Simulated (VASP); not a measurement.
# Cu (Fm-3m) in VASP: single point with PBE

Aim: the single point of Cu with PBE.

Everything below comes from runs of VASP 6.6.1. Logs are shortened: lines on timing, memory, paths and dates and some standing lists are left out, and cuts for length are marked.

### Step 1. The cell of the first run

Symmetry: Fm-3m, No. 225, cubic system. Conventional cell: a = 3.630 Å, b = 3.630 Å, c = 3.630 Å, α = 90.00°, β = 90.00°, γ = 90.00°. Within 3.4 Å of Cu (site symmetry m-3m) lie 12 Cu at 2.57 Å.

### Step 2. Single point, PBE

INCAR reads:

```
PREC     = Accurate       # precision mode
ENCUT    = 600            # plane-wave cutoff, eV
EDIFF    = 1E-6           # SCF threshold, eV
ISMEAR   = 1              # smearing method
SIGMA    = 0.1            # smearing width, eV
LREAL    = F              # projectors in reciprocal space
LASPH    = T              # aspherical terms in the spheres
NELM     = 120            # most SCF steps
ALGO     = Normal         # electronic algorithm
ISIF     = 2              # what is computed and relaxed
LWAVE    = F              # write WAVECAR
LCHARG   = F              # write CHGCAR
GGA      = PE             # functional
NBANDS   = 12             # bands
GGA_COMPAT= F
```

KPOINTS reads:

```
regular mesh
0
Gamma
  18 18 18
```

POSCAR reads:

```
Cu
1.0
    0.0000000000      1.8151750317      1.8151750317
    1.8151750317      0.0000000000      1.8151750317
    1.8151750317      1.8151750317      0.0000000000
Cu
1
Direct
    0.0000000000      0.0000000000      0.0000000000
```

Potentials or basis: VASP PAW PBE potentials, release 64 (Cu).

The run is started by

```console
$ cat potpaw_PBE.64/Cu/POTCAR > POTCAR
$ mpirun -np 1 vasp_std > vasp.out
```

OUTCAR:

```text
PREC = Accurate
   ENCUT = 600
   EDIFF = 1E-6
   ISMEAR = 1
   LREAL = F
   LASPH = T
   NELM = 120
   ISIF = 2
   GGA = PE

 ion  position               nearest neighbor table
   1  0.000  0.000  0.000-

  LATTYP: Found a face centered cubic cell.
 ALAT       =     3.6303500634

  Lattice vectors:

 A1 = (   0.0000000000,   1.8151750317,   1.8151750317)
 A2 = (   1.8151750317,   0.0000000000,   1.8151750317)
 A3 = (   1.8151750317,   1.8151750317,   0.0000000000)

Analysis of symmetry for initial positions (statically):
=====================================================================
 Subroutine PRICEL returns:
 Original cell was already a primitive cell.

 Routine SETGRP: Setting up the symmetry group for a
 face centered cubic supercell.

 Subroutine GETGRP returns: Found 48 space group operations
 (whereof 48 operations were pure point group operations)
 out of a pool of 48 trial point group operations.

The static configuration has the point symmetry O_h .

Analysis of symmetry for dynamics (positions and initial velocities):
=====================================================================
 Subroutine PRICEL returns:
 Original cell was already a primitive cell.

 Routine SETGRP: Setting up the symmetry group for a
 face centered cubic supercell.

 Subroutine GETGRP returns: Found 48 space group operations
 (whereof 48 operations were pure point group operations)
 out of a pool of 48 trial point group operations.

The dynamic configuration has the point symmetry O_h .

 Subroutine INISYM returns: Found 48 space group operations
 (whereof 48 operations are pure point group operations),
 and found     1 'primitive' translations

----------------------------------------------------------------------------------------

                                     Primitive cell

  volume of cell :      11.9615

  direct lattice vectors                    reciprocal lattice vectors
     0.000000000  1.815175032  1.815175032    -0.275455530  0.275455530  0.275455530
     1.815175032  0.000000000  1.815175032     0.275455530 -0.275455530  0.275455530
     1.815175032  1.815175032  0.000000000     0.275455530  0.275455530 -0.275455530

  length of vectors
     2.567045148  2.567045148  2.567045148     0.477102973  0.477102973  0.477102973

  position of ions in fractional coordinates (direct lattice)
     0.000000000  0.000000000  0.000000000

[... 81 lines left out ...]
   ISIF   =      2    stress and relaxation
   ISYM   =      2    0-nonsym 1-usesym 2-fastsym
   POTIM  = 0.5000    time-step for ionic-motion
   TEBEG  =    0.0;   TEEND  =   0.0 temperature during run
   PSTRESS=    0.0 pullay stress
   NELECT =      11.0000    total number of electrons
   NUPDOWN=      -1.0000    fix difference up-down
   EMIN   =  10.00;   EMAX   =-10.00  energy-range for DOS
   EFERMI =   0.00;   METHOD = LEGACY
   ISMEAR =     1;   SIGMA  =   0.10  broadening in eV -4-tet -1-fermi 0-gaus
   EFERMI_NEDOS =   21; number of points for ismear=-14 and -15
   IALGO  =     38    algorithm
   IMIX   =      4    mixing-type and parameters
     AMIX     =   0.40;   BMIX     =  1.00
     AMIX_MAG =   1.60;   BMIX_MAG =  1.00
  volume/ion in A,a.u.               =      11.96        80.72
  Fermi-wavevector in a.u.,A,eV,Ry     =   1.592003  3.008449 34.483607  2.534474
  Thomas-Fermi vector in A             =   2.690456
   LORBIT       =      0    0 simple, 1 ext, 2 COOP (PROOUT), +10 PAW based schemes
   GGA     = PE    functional components
   LHFCALC =     F    Hartree Fock is set to
   AEXX    =    0.0000 exact exchange contribution
   IVDW    =     0    specifies the selected vdW correction
   LEPSILON=     F    determine dielectric tensor
   LRPA    =     F    only Hartree local field effects (RPA)
 non-spin polarized calculation
 Methfessel and Paxton  Order N= 1 SIGMA  =   0.10
  energy-cutoff  :      600.00
  volume of cell :       11.96
 maximum number of plane-waves:       411
 NGX is ok and might be reduce to    24

 number of electron      10.9999998 magnetization

 Free energy of the ion-electron system (eV)
  ---------------------------------------------------
  ext. energy  EPLUGINS =         0.00000000
  ---------------------------------------------------
  free energy    TOTEN  =        -3.72836370 eV

  energy without entropy =       -3.72839380  energy(sigma->0) =       -3.72837374

 E-fermi :   7.3994     XC(G=0): -12.6514

 val. band max:        7.3477771904   @ k =   0.5000   0.3333   0.1667
 cond. band min:       7.4084431569   @ k =   0.5000   0.2778   0.1111
 fundamental gap:      0.0606659666
 Fermi energy:         7.3994428957

 k-point     1 :       0.0000    0.0000    0.0000
  band No.  band energies     occupation
      1      -1.8254      2.00000
      2       4.4477      2.00000
      3       4.4477      2.00000
      4       4.4477      2.00000
      5       5.2539      2.00000
      6       5.2539      2.00000
      7      29.9211      0.00000
      8      32.4676      0.00000
      9      32.4676      0.00000
     10      32.4676      0.00000
     11      34.9511      0.00000
     12      34.9511      0.00000
[... 331 lines left out ...]
 k-point    24 :      -0.2222    0.0556    0.0000
  band No.  band energies     occupation
      1       0.2306      2.00000
      2       4.1628      2.00000
      3       4.6015      2.00000
      4       4.6390      2.00000
      5       5.2077      2.00000
      6       5.4464      2.00000
      7      20.2987      0.00000
      8      27.2370      0.00000
      9      30.9341      0.00000
     10      31.9505      0.00000
     11      34.5414      0.00000
     12      35.1542      0.00000

 [... further k-points ...]

------------------------ aborting loop because EDIFF is reached ----------------------------------------

  FORCE on cell =-STRESS in cart. coord.  units (eV):
  Direction    XX          YY          ZZ          XY          YZ          ZX
  --------------------------------------------------------------------------------------
  -------------------------------------------------------------------------------------
  Total        0.0512115      0.0512115      0.0512115      0.0000000     -0.0000000      0.0000000
  in kB        6.8595072      6.8595072      6.8595072      0.0000000     -0.0000000      0.0000000
  external PRESSURE =       6.8595072 kB  Pullay stress =       0.0000000 kB

 VOLUME and BASIS-vectors are now :
 -----------------------------------------------------------------------------
  energy-cutoff  :      600.00
  volume of cell :       11.96
      direct lattice vectors                 reciprocal lattice vectors
     0.000000000  1.815175032  1.815175032    -0.275455530  0.275455530  0.275455530
     1.815175032  0.000000000  1.815175032     0.275455530 -0.275455530  0.275455530
     1.815175032  1.815175032  0.000000000     0.275455530  0.275455530 -0.275455530

 POSITION                                       TOTAL-FORCE (eV/Angst)
 -----------------------------------------------------------------------------------
      0.00000      0.00000      0.00000         0.000000      0.000000      0.000000
 -----------------------------------------------------------------------------------
    total drift:                               -0.000000      0.000000     -0.000000

  FREE ENERGIE OF THE ION-ELECTRON SYSTEM (eV)
  ---------------------------------------------------
  free  energy   TOTEN  =        -3.7283637011 eV

  energy  without entropy=       -3.7283938037  energy(sigma->0) =       -3.72837374
```

It took 29 s on 1 thread of Intel Xeon 8481C, shared host; peak memory 0.16 GiB.

What came out:

- Free energy: -3.7284 eV
- Pressure: 0.7 GPa
- Band gap on the k mesh: zero (an odd number of electrons rules out a gap without spin polarisation)

Levels at points of the mesh, in eV from the Fermi level:
```csv
k point,band 3,band 4,band 5,band 6,band 7,band 8,band 9,band 10
"(0.00, 0.00, 0.00)",-2.95,-2.95,-2.15,-2.15,22.52,25.07,25.07,25.07
"(0.50, 0.00, 0.00)",-2.98,-1.59,-1.59,-0.94,3.73,21.02,21.90,21.90
"(0.50, 0.50, 0.00)",-1.61,-1.45,-1.45,1.54,7.06,13.01,13.01,17.48
```

The gap in the log of VASP goes by the Fermi energy; the results here count the filled bands.